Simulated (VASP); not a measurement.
# InP in VASP: further runs, part 3 of 3

VASP 6.6.1. The steps go on from the part before.

## 4. Single point, PBE+D3(BJ) (layers slid over each other)

The input, INCAR:

```
SYSTEM = InP
  PREC = Accurate
  ENCUT = 400
  EDIFF = 1E-6
  ISMEAR = 0
  SIGMA = 0.05
  LREAL = .FALSE.
  LASPH = .TRUE.
  NELM = 120
  ALGO = Normal
  ISIF = 2
  LWAVE = .FALSE.
  LCHARG = .TRUE.
  LDIPOL = .TRUE.
  IDIPOL = 3
  DIPOL = 0.5 0.5 0.378
  GGA = PE
  IVDW = 12
  LELF = .TRUE.
  LVHAR = .TRUE.
  LVACPOTAV = .TRUE.
  NBANDS = 26
  GGA_COMPAT = .FALSE.
  NELMDL = -8
```

The input, KPOINTS:

```
regular mesh
0
G
  9 9 1
  0 0 0
```

The input, POSCAR:

```
InP
1.0
    4.2027850595      0.0000000000      0.0000000000
   -2.1013925297      3.6397186282      0.0000000000
    0.0000000000      0.0000000000     18.5084735937
In P
2 2
Direct
    0.3333333333      0.6666666667      0.2703754457
    1.0000000000      0.0000000000      0.5126556518
    0.6666666667      0.3333333333      0.2431318810
    0.6666666667      0.3333333333      0.4854120871
```

Potentials or basis: VASP PAW PBE potentials, release 64 (In_d, P).

On the command line:

```bash
$ cat potpaw_PBE.64/In_d/POTCAR potpaw_PBE.64/P/POTCAR > POTCAR
$ mpirun -np 1 vasp_std > vasp.out
```

OUTCAR:

```text
SYSTEM = InP
   PREC = Accurate
   ENCUT = 400
   EDIFF = 1E-6
   ISMEAR = 0
   LREAL = .FALSE.
   LASPH = .TRUE.
   NELM = 120
   ISIF = 2
   GGA = PE
   IVDW = 12
   NELMDL = -8
 IVDW          = 12

 ion  position               nearest neighbor table
   1  0.333  0.667  0.270-   3 2.48   3 2.48   3 2.48
   2  0.000  0.000  0.513-   4 2.48   4 2.48   4 2.48
   3  0.667  0.333  0.243-   1 2.48   1 2.48   1 2.48
   4  0.667  0.333  0.485-   2 2.48   2 2.48   2 2.48

[... 540 lines left out ...]
  Direction    XX          YY          ZZ          XY          YZ          ZX
  --------------------------------------------------------------------------------------
  -------------------------------------------------------------------------------------
  Total      -0.24049    -0.24049    -0.22362    -0.00000     0.00000    -0.00000
  in kB      -1.36093    -1.36093    -1.26545    -0.00000     0.00000    -0.00000
  external pressure =       -1.33 kB  Pullay stress =        0.00 kB

 VOLUME and BASIS-vectors are now :
 -----------------------------------------------------------------------------
  energy-cutoff  :      400.00
  volume of cell :      283.12
      direct lattice vectors                 reciprocal lattice vectors
     4.202785060  0.000000000  0.000000000     0.237937460  0.137373256  0.000000000
    -2.101392530  3.639718628  0.000000000     0.000000000  0.274746513  0.000000000
     0.000000000  0.000000000 18.508473594     0.000000000  0.000000000  0.054029307

 POSITION                                       TOTAL-FORCE (eV/Angst)
 -----------------------------------------------------------------------------------
     -0.00000      2.42648      5.00424        -0.000000      0.000000      0.065082
      0.00000      0.00000      9.48847         0.000000     -0.000000      0.018079
      2.10139      1.21324      4.50000         0.000000      0.000000     -0.014485
      2.10139      1.21324      8.98424         0.000000     -0.000000     -0.068676
 -----------------------------------------------------------------------------------
    total drift:                                0.000001     -0.000001      0.000981

  FREE ENERGIE OF THE ION-ELECTRON SYSTEM (eV)
  ---------------------------------------------------
  free  energy   TOTEN  =       -15.7605378367 eV

  energy  without entropy=      -15.7605323404  energy(sigma->0) =      -15.76053509

 vacuum level on the upper side and lower side of the slab         2.633         4.476
```

stdout:

```text
POSCAR found type information on POSCAR InP
 POSCAR found :  2 types and       4 ions
 scaLAPACK will be used
 LDA part: xc-table for (Slater+PW92), standard interpolation
 POSCAR, INCAR and KPOINTS ok, starting setup
 FFT: planning ... GRIDC
 FFT: planning ... GRID_SOFT
 FFT: planning ... GRID
 WAVECAR not read
 entering main loop
 -----------------------------------------------------------------------------
|                                                                             |
|           W    W    AA    RRRRR   N    N  II  N    N   GGGG   !!!           |
|           W    W   A  A   R    R  NN   N  II  NN   N  G    G  !!!           |
|           W    W  A    A  R    R  N N  N  II  N N  N  G       !!!           |
|           W WW W  AAAAAA  RRRRR   N  N N  II  N  N N  G  GGG   !            |
|           WW  WW  A    A  R   R   N   NN  II  N   NN  G    G                |
|           W    W  A    A  R    R  N    N  II  N    N   GGGG   !!!           |
|                                                                             |
|     Did not find any points to average over, which means that no vacuum     |
|     field-free region was found. Please increase the size of  your cell     |
|     in the dimension of the dipole correction to obtain accurate            |
|     workfunction values.                                                    |
|                                                                             |
 -----------------------------------------------------------------------------
```

Wall time 93 s (1 thread of Intel Xeon 8481C, shared host); peak memory 0.33 GiB.

What came out:

```yaml
Free_energy: -15.7605 eV
Largest_force: 0.069 eV/Å
Band_gap_on_the_k_mesh: 0.23 eV (least direct gap 0.47 eV)
Dispersion_energy_per_atom: -0.172 eV
```

Forces in eV/Å, atoms in the order of the input:
```
In   0.000  0.000  0.065
In   0.000  0.000  0.018
P    0.000  0.000 -0.014
P    0.000  0.000 -0.069
```

Caveat: the cell differs from its parent crystal (layers slid over each other); semilocal functionals underestimate gaps, and a narrow one can read as zero; spin-orbit coupling is left out, which moves the levels of the heavy elements.

## 5. Single point, PBE+D3(BJ)

The input, INCAR:

```
ALGO = Normal
DIPOL = 0.5 0.5 0.412
EDIFF = 1E-6
ENCUT = 400
GGA = PE
GGA_COMPAT = False
IDIPOL = 3
ISIF = 2
ISMEAR = 0
IVDW = 12
LASPH = True
LCHARG = False
LDIPOL = True
LREAL = False
LWAVE = False
NBANDS = 26
NELM = 120
NELMDL = -8
PREC = Accurate
SIGMA = 0.05
```

The input, KPOINTS:

```
k-points
0
Gamma
  9 9 1
```

The input, POSCAR:

```
InP
1.0
    4.2027850595      0.0000000000      0.0000000000
   -2.1013925297      3.6397186282      0.0000000000
    0.0000000000      0.0000000000     18.5084735937
In P
2 2
Direct
    0.3333333333      0.6666666667      0.2703754457
    0.6666666667      0.3333333333      0.5818131646
    0.6666666667      0.3333333333      0.2431318810
    0.3333333333      0.6666666667      0.5545696000
```

On the command line:

```bash
$ cat potpaw_PBE.64/In_d/POTCAR potpaw_PBE.64/P/POTCAR > POTCAR
$ mpirun -np 1 vasp_std > vasp.out
```

Run time: 88 s. Hardware: 1 thread of Intel Xeon 8481C, shared host; peak memory 0.33 GiB.

Results (log left out):

- Free energy: -15.6853 eV
- Largest force: 0.046 eV/Å
- Band gap on the k mesh: 0.15 eV (least direct gap 0.30 eV)
- Dispersion energy per atom: -0.147 eV

Forces on the atoms (eV/Å):
```
In   0.000  0.000  0.046
In   0.000  0.000 -0.035
P    0.000  0.000  0.017
P    0.000  0.000 -0.028
```

Levels at points of the mesh, in eV from the valence-band top:
| k point | band 15 | band 16 | band 17 | band 18 | band 19 | band 20 | band 21 | band 22 |
| --- | --- | --- | --- | --- | --- | --- | --- | --- |
| (0.00, 0.00, 0.00) | -1.17 | -1.17 | -0.16 | -0.16 | 0.15 | 1.16 | 2.52 | 3.73 |

Caveat: semilocal functionals underestimate gaps, and a narrow one can read as zero; spin-orbit coupling is left out, which moves the levels of the heavy elements.

## 6. Single point, PBE+D3(BJ) (layers slid over each other)

The input, INCAR:

```
SYSTEM = InP
ALGO = Normal
DIPOL = 0.5 0.5 0.364
EDIFF = 1E-6
ENCUT = 400
GGA = PE
GGA_COMPAT = .FALSE.
IDIPOL = 3
ISIF = 2
ISMEAR = 0
IVDW = 12
LASPH = .TRUE.
LCHARG = .FALSE.
LDIPOL = .TRUE.
LREAL = .FALSE.
LWAVE = .FALSE.
NBANDS = 26
NELM = 120
NELMDL = -8
PREC = Accurate
SIGMA = 0.05
```

The input, KPOINTS:

```
k-points
0
G
  9 9 1
  0 0 0
```

The input, POSCAR:

```
InP
1.0
    4.2027850595      0.0000000000      0.0000000000
   -2.1013925297      3.6397186282      0.0000000000
    0.0000000000      0.0000000000     18.5084735937
In P
2 2
Direct
    0.3333333333      0.6666666667      0.2703754457
    1.0000000000      0.0000000000      0.4845604122
    0.6666666667      0.3333333333      0.2431318810
    0.6666666667      0.3333333333      0.4573168476
```

Potentials or basis: VASP PAW PBE potentials, release 64 (In_d, P).

On the command line:

```bash
$ cat potpaw_PBE.64/In_d/POTCAR potpaw_PBE.64/P/POTCAR > POTCAR
$ mpirun -np 1 vasp_std > vasp.out
```

Run time: 2.4 min. Hardware: 1 thread of Intel Xeon (Emerald Rapids), shared host; peak memory 0.32 GiB.

The run converged. Its results:

| Item | Value |
| --- | --- |
| Free energy | -15.7555 eV |
| Largest force | 0.151 eV/Å |
| Band gap on the k mesh | 0.20 eV (least direct gap 0.64 eV) |
| Dispersion energy per atom | -0.188 eV |

Forces in eV/Å, atoms in the order of the input:
```
In   0.000  0.000  0.031
In   0.000  0.000  0.151
P    0.000  0.000 -0.135
P    0.000  0.000 -0.046
```

Levels at points of the mesh, in eV from the valence-band top:
| k point | band 15 | band 16 | band 17 | band 18 | band 19 | band 20 | band 21 | band 22 |
| --- | --- | --- | --- | --- | --- | --- | --- | --- |
| (0.00, 0.00, 0.00) | -1.18 | -1.18 | -0.44 | -0.44 | 0.20 | 0.93 | 2.65 | 3.93 |

Caveat: the cell differs from its parent crystal (layers slid over each other); semilocal functionals underestimate gaps, and a narrow one can read as zero; spin-orbit coupling is left out, which moves the levels of the heavy elements.

## 7. The runs side by side

```tsv
cell	gap on the mesh (eV)	largest force (eV/Å)
as given, atomic positions A	0.11	0.16
as given, atomic positions B	0.17	0.04
as given, atomic positions C	0.23	0.07
as given, atomic positions D	0.15	0.05
as given, atomic positions E	0.20	0.15
```

Alike in all rows: task single point; level PBE+D3(BJ); potentials or basis VASP PAW PBE potentials, release 64 (In_d, P); no spin polarisation; k mesh 9 × 9 × 1; cutoff (eV) 400; smearing gaussian 0.05 eV.

Caveats: semilocal functionals underestimate gaps, and a narrow one can read as zero; spin-orbit coupling is left out, which moves the levels of the heavy elements.

Absolute energies hang on the potentials; compare differences alone.
